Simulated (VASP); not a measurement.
# CsPbCl3 (Pmm2) in VASP: single point with PBE

Aim: the single point of CsPbCl3 with PBE.

Program: VASP 6.6.1. These are calculated values, not measurements. Logs are shortened: lines on timing, memory, paths and dates and some standing lists are left out, and cuts for length are marked.

**1. The cell of the first run**

Symmetry: Pmm2, No. 25, orthorhombic system. The conventional cell has a = 5.680 Å, b = 5.680 Å, c = 5.680 Å, α = 90.00°, β = 90.00°, γ = 90.00°. Within 5.0 Å of Cs (site symmetry mm2) lie 12 Cl at 3.68 to 4.38 Å and 8 Pb at 4.92 Å. Pb (site symmetry mm2) has 6 Cl at 2.84 to 2.88 Å within 3.7 Å. Cl (site symmetry mm2) has 2 Pb at 2.84 Å and 2 Cl at 3.68 Å within 3.7 Å. Within 3.7 Å of Cl (site symmetry mm2) lie 2 Pb at 2.84 Å. Cl (site symmetry mm2) has 2 Pb at 2.88 Å and 2 Cs at 3.68 Å and 2 Cl at 3.68 Å within 3.8 Å.

**2. Single point, PBE**

The input, INCAR:

```
SYSTEM = CsPbCl3
ALGO = Normal
EDIFF = 1E-6
ENCUT = 500
GGA = PE
GGA_COMPAT = .False.
ISIF = 2
ISMEAR = 0
LASPH = .True.
LCHARG = .False.
LREAL = .False.
LWAVE = .False.
NBANDS = 30
NELM = 120
PREC = Accurate
SIGMA = 0.01
```

The input, KPOINTS:

```
k-points
0
Gamma
  1 2 1
  0 0 0
```

The input, POSCAR:

```
CsPbCl3
1.0
    5.6798447700      0.0000000000      0.0000000000
    0.0000000000      5.6798447700      0.0000000000
    0.0000000000      0.0000000000      5.6798447700
Cs Pb Cl
1 1 3
Direct
    0.0000000000      0.0000000000      0.0000000000
    0.5000000000      0.5000000000      0.5000000000
    0.0000000000      0.5000000000      0.5000000000
    0.5000000000      0.0000000000      0.5000000000
    0.5880305748      0.5000000000      0.0000000000
```

Potentials or basis: VASP PAW PBE potentials, release 64 (Cs_sv, Pb_d, Cl).

The run is started by

```
$ cat potpaw_PBE.64/Cs_sv/POTCAR potpaw_PBE.64/Pb_d/POTCAR potpaw_PBE.64/Cl/POTCAR > POTCAR
$ mpirun -np 1 vasp_std > vasp.out
```

OUTCAR:

```text
SYSTEM = CsPbCl3
   EDIFF = 1E-6
   ENCUT = 500
   GGA = PE
   ISIF = 2
   ISMEAR = 0
   LASPH = .True.
   LREAL = .False.
   NELM = 120
   PREC = Accurate

 ion  position               nearest neighbor table
   1  0.000  0.000  0.000-
   2  0.500  0.500  0.500-   3 2.84   4 2.84   4 2.84   3 2.84   5 2.88   5 2.88
   3  0.000  0.500  0.500-   2 2.84   2 2.84
   4  0.500  0.000  0.500-   2 2.84   2 2.84
   5  0.588  0.500  0.000-   2 2.88   2 2.88

  LATTYP: Found a simple cubic cell.
 ALAT       =     5.6798447700

  Lattice vectors:

 A1 = (   5.6798447700,   0.0000000000,   0.0000000000)
 A2 = (   0.0000000000,   5.6798447700,   0.0000000000)
 A3 = (   0.0000000000,   0.0000000000,   5.6798447700)

Analysis of symmetry for initial positions (statically):
=====================================================================
 Subroutine PRICEL returns:
 Original cell was already a primitive cell.

 Routine SETGRP: Setting up the symmetry group for a
 simple cubic supercell.

 Subroutine GETGRP returns: Found  4 space group operations
 (whereof  4 operations were pure point group operations)
 out of a pool of 48 trial point group operations.

The static configuration has the point symmetry C_2v.

Analysis of symmetry for dynamics (positions and initial velocities):
=====================================================================
 Subroutine PRICEL returns:
 Original cell was already a primitive cell.

 Routine SETGRP: Setting up the symmetry group for a
 simple cubic supercell.

 Subroutine GETGRP returns: Found  4 space group operations
 (whereof  4 operations were pure point group operations)
 out of a pool of 48 trial point group operations.

The dynamic configuration has the point symmetry C_2v.

 Subroutine INISYM returns: Found  4 space group operations
 (whereof  4 operations are pure point group operations),
 and found     1 'primitive' translations

----------------------------------------------------------------------------------------

                                     Primitive cell

  volume of cell :     183.2354

  direct lattice vectors                    reciprocal lattice vectors
     5.679844770  0.000000000  0.000000000     0.176061150  0.000000000  0.000000000
     0.000000000  5.679844770  0.000000000     0.000000000  0.176061150  0.000000000
     0.000000000  0.000000000  5.679844770     0.000000000  0.000000000  0.176061150

  length of vectors
     5.679844770  5.679844770  5.679844770     0.176061150  0.176061150  0.176061150

  position of ions in fractional coordinates (direct lattice)
     0.000000000  0.000000000  0.000000000
     0.500000000  0.500000000  0.500000000
     0.000000000  0.500000000  0.500000000
     0.500000000  0.000000000  0.500000000
     0.588030575  0.500000000  0.000000000

  ion indices of the primitive-cell ions
   primitive index   ion index
                 1           1
                 2           2
                 3           3
                 4           4
                 5           5

----------------------------------------------------------------------------------------

 KPOINTS: k-points

Automatic generation of k-mesh.
 Grid dimensions read from file:
 generate k-points for:    1    2    1

 Generating k-lattice:

  Cartesian coordinates                     Fractional coordinates (reciprocal lattice)
     0.176061150  0.000000000  0.000000000     1.000000000  0.000000000  0.000000000
     0.000000000  0.088030575  0.000000000     0.000000000  0.500000000  0.000000000
     0.000000000  0.000000000  0.176061150     0.000000000  0.000000000  1.000000000

  Length of vectors
     0.176061150  0.088030575  0.176061150

  Shift w.r.t. Gamma in fractional coordinates (k-lattice)
     0.000000000  0.000000000  0.000000000

 -----------------------------------------------------------------------------
|                                                                             |
|           W    W    AA    RRRRR   N    N  II  N    N   GGGG   !!!           |
|           W    W   A  A   R    R  NN   N  II  NN   N  G    G  !!!           |
|           W    W  A    A  R    R  N N  N  II  N N  N  G       !!!           |
|           W WW W  AAAAAA  RRRRR   N  N N  II  N  N N  G  GGG   !            |
|           WW  WW  A    A  R   R   N   NN  II  N   NN  G    G                |
|           W    W  A    A  R    R  N    N  II  N    N   GGGG   !!!           |
|                                                                             |
|     Your reciprocal lattice and k-lattice belong to different lattice       |
|     classes:                                                                |
|                                                                             |
|        The reciprocal lattice is simple cubic,                              |
|        whereas your k-lattice is simple tetragonal.                         |
|                                                                             |
|     Results are often still useful ...                                      |
|                                                                             |
 -----------------------------------------------------------------------------

 WARNING: IBZKPT: internal override: KBLOWUP is changed to .FALSE.
      ... skipping the blow-up phase ...

 Subroutine IBZKPT returns following result:
 ===========================================

 Found      2 irreducible k-points:

 Following reciprocal coordinates:
            Coordinates               Weight
  0.000000  0.000000  0.000000      1.000000
  0.000000  0.500000  0.000000      1.000000
   k-points           NKPTS =      2   k-points in BZ     NKDIM =      2   number of bands    NBANDS=     30
   number of dos      NEDOS =    301   number of ions     NIONS =      5
   total plane-waves  NPLWV =  74088
   dimension x,y,z NGX =    42 NGY =   42 NGZ =   42
   dimension x,y,z NGXF=    84 NGYF=   84 NGZF=   84
   ions per type =               1   1   3
   NGX,Y,Z   is equivalent  to a cutoff of  12.29, 12.29, 12.29 a.u.
   NGXF,Y,Z  is equivalent  to a cutoff of  24.59, 24.59, 24.59 a.u.
 SYSTEM =  CsPbCl3
   PREC   = accura    normal or accurate (medium, high low for compatibility)
   ISTART =      0    job   : 0-new  1-cont  2-samecut
   ICHARG =      2    charge: 1-file 2-atom 10-const
   ISPIN  =      1    spin polarized calculation?
   LNONCOLLINEAR =      F non collinear calculations
   LSORBIT =      F    spin-orbit coupling
   LASPH  =      T    aspherical Exc in radial PAW
   ENCUT  =  500.0 eV  36.75 Ry    6.06 a.u.  10.36 10.36 10.36*2*pi/ulx,y,z
   NELM   =    120;   NELMIN=  2; NELMDL= -5     # of ELM steps
   EDIFF  = 0.1E-05   stopping-criterion for ELM
   LREAL  =      F    real-space projection
   EDIFFG = 0.1E-04   stopping-criterion for IOM
   NSW    =      0    number of steps for IOM
   IBRION =     -1    ionic relax: 0-MD 1-quasi-New 2-CG
   NFREE  =      0    steps in history (QN), initial steepest desc. (CG)
   ISIF   =      2    stress and relaxation
   ISYM   =      2    0-nonsym 1-usesym 2-fastsym
   POTIM  = 0.5000    time-step for ionic-motion
   TEBEG  =    0.0;   TEEND  =   0.0 temperature during run
   PSTRESS=    0.0 pullay stress
   NELECT =      44.0000    total number of electrons
   NUPDOWN=      -1.0000    fix difference up-down
   EMIN   =  10.00;   EMAX   =-10.00  energy-range for DOS
   EFERMI =   0.00;   METHOD = LEGACY
   ISMEAR =     0;   SIGMA  =   0.01  broadening in eV -4-tet -1-fermi 0-gaus
   EFERMI_NEDOS =   21; number of points for ismear=-14 and -15
   IALGO  =     38    algorithm
   IMIX   =      4    mixing-type and parameters
     AMIX     =   0.40;   BMIX     =  1.00
     AMIX_MAG =   1.60;   BMIX_MAG =  1.00
  volume/ion in A,a.u.               =      36.65       247.31
  Fermi-wavevector in a.u.,A,eV,Ry     =   1.017550  1.922891 14.087592  1.035409
  Thomas-Fermi vector in A             =   2.150958
   LORBIT       =      0    0 simple, 1 ext, 2 COOP (PROOUT), +10 PAW based schemes
   GGA     = PE    functional components
   LHFCALC =     F    Hartree Fock is set to
   AEXX    =    0.0000 exact exchange contribution
   IVDW    =     0    specifies the selected vdW correction
   LEPSILON=     F    determine dielectric tensor
   LRPA    =     F    only Hartree local field effects (RPA)
 non-spin polarized calculation
 Gauss-broadening in eV      SIGMA  =   0.01
  energy-cutoff  :      500.00
  volume of cell :      183.24
 maximum number of plane-waves:      4697
 NGX is ok and might be reduce to    42

 number of electron      44.0000019 magnetization

 Free energy of the ion-electron system (eV)
  ---------------------------------------------------
  ext. energy  EPLUGINS =         0.00000000
  ---------------------------------------------------
  free energy    TOTEN  =       -19.50457936 eV

  energy without entropy =      -19.50457936  energy(sigma->0) =      -19.50457936

 E-fermi :   0.2626     XC(G=0):  -7.6213

 val. band max:        0.1444420261   @ k =   0.0000   0.5000   0.0000
 cond. band min:       4.4978243144   @ k =   0.0000   0.5000   0.0000
 fundamental gap:      4.3533822884
 Fermi energy:         0.2625858898

 k-point     1 :       0.0000    0.0000    0.0000
  band No.  band energies     occupation
      1     -19.8828      2.00000
      2     -15.1963      2.00000
      3     -15.1487      2.00000
      4     -15.0109      2.00000
      5     -14.9921      2.00000
      6     -14.9598      2.00000
      7     -13.5561      2.00000
      8     -12.9234      2.00000
      9     -12.4534      2.00000
     10      -6.7058      2.00000
     11      -6.6746      2.00000
     12      -6.6726      2.00000
     13      -5.1291      2.00000
     14      -3.0607      2.00000
     15      -2.9166      2.00000
     16      -2.7144      2.00000
     17      -1.2003      2.00000
     18      -1.1214      2.00000
     19      -1.1075      2.00000
     20      -1.0382      2.00000
     21      -0.6578      2.00000
     22      -0.6537      2.00000
     23       4.8572      0.00000
     24       5.8425      0.00000
     25       5.9316      0.00000
     26       6.1997      0.00000
     27       6.7342      0.00000
     28       6.7904      0.00000
     29       7.3913      0.00000
     30       7.4481      0.00000

 k-point     2 :       0.0000    0.5000    0.0000
  band No.  band energies     occupation
      1     -19.8807      2.00000
      2     -15.1541      2.00000
      3     -15.1214      2.00000
      4     -15.0120      2.00000
      5     -14.9932      2.00000
      6     -14.9597      2.00000
      7     -13.4578      2.00000
      8     -12.9215      2.00000
      9     -12.6743      2.00000
     10      -6.6857      2.00000
     11      -6.6677      2.00000
     12      -6.6564      2.00000
     13      -5.9530      2.00000
     14      -3.0094      2.00000
     15      -2.8773      2.00000
     16      -1.7189      2.00000
     17      -1.2748      2.00000
     18      -1.1524      2.00000
     19      -1.1459      2.00000
     20      -0.7667      2.00000
     21      -0.7580      2.00000
     22       0.1444      2.00000
     23       4.4978      0.00000
     24       5.9823      0.00000
     25       6.2014      0.00000
     26       6.2088      0.00000
     27       6.6769      0.00000
     28       7.2682      0.00000
     29       7.3865      0.00000
     30       8.0613      0.00000

------------------------ aborting loop because EDIFF is reached ----------------------------------------

  FORCE on cell =-STRESS in cart. coord.  units (eV):
  Direction    XX          YY          ZZ          XY          YZ          ZX
  --------------------------------------------------------------------------------------
  -------------------------------------------------------------------------------------
  Total       -4.3927317      1.8477968     -2.7685323      0.0000000      0.0000000      0.0000000
  in kB      -38.4092533     16.1568014    -24.2075465      0.0000000      0.0000000      0.0000000
  external PRESSURE =     -15.4866662 kB  Pullay stress =       0.0000000 kB

 VOLUME and BASIS-vectors are now :
 -----------------------------------------------------------------------------
  energy-cutoff  :      500.00
  volume of cell :      183.24
      direct lattice vectors                 reciprocal lattice vectors
     5.679844770  0.000000000  0.000000000     0.176061150  0.000000000  0.000000000
     0.000000000  5.679844770  0.000000000     0.000000000  0.176061150  0.000000000
     0.000000000  0.000000000  5.679844770     0.000000000  0.000000000  0.176061150

 POSITION                                       TOTAL-FORCE (eV/Angst)
 -----------------------------------------------------------------------------------
      0.00000      0.00000      0.00000        -0.001745      0.000000      0.000000
      2.83992      2.83992      2.83992         1.040476      0.000000      0.000000
      0.00000      2.83992      2.83992         0.176260      0.000000      0.000000
      2.83992      0.00000      2.83992        -0.066121      0.000000      0.000000
      3.33992      2.83992      0.00000        -1.148869      0.000000      0.000000
 -----------------------------------------------------------------------------------
    total drift:                               -0.000459      0.000000     -0.000000

  FREE ENERGIE OF THE ION-ELECTRON SYSTEM (eV)
  ---------------------------------------------------
  free  energy   TOTEN  =       -19.5045793599 eV

  energy  without entropy=      -19.5045793599  energy(sigma->0) =      -19.50457936
```

Wall time 19 s (1 thread of Intel Xeon Platinum 8375C at 2.90GHz (Ice Lake), shared host); peak memory 0.24 GiB.

What came out:

```yaml
Free_energy: -19.5046 eV
Pressure: -1.5 GPa
Largest_force: 1.149 eV/Å
Band_gap_on_the_k_mesh: 4.35 eV
```

Forces in eV/Å, atoms in the order of the input:
```
Cs  -0.002  0.000  0.000
Pb   1.040  0.000  0.000
Cl   0.176  0.000  0.000
Cl  -0.066  0.000  0.000
Cl  -1.149  0.000  0.000
```

Stress tensor (GPa, compression positive):
```
-3.84  0.00  0.00
 0.00  1.62  0.00
 0.00  0.00 -2.42
```

Caveat: the k points lie up to 1.11 Å⁻¹ apart; spin-orbit coupling is left out, which moves the levels of the heavy elements; forces of over 1 eV/Å act on the atoms, so gaps and moduli don't describe the material at rest. A k mesh can miss the band edges.
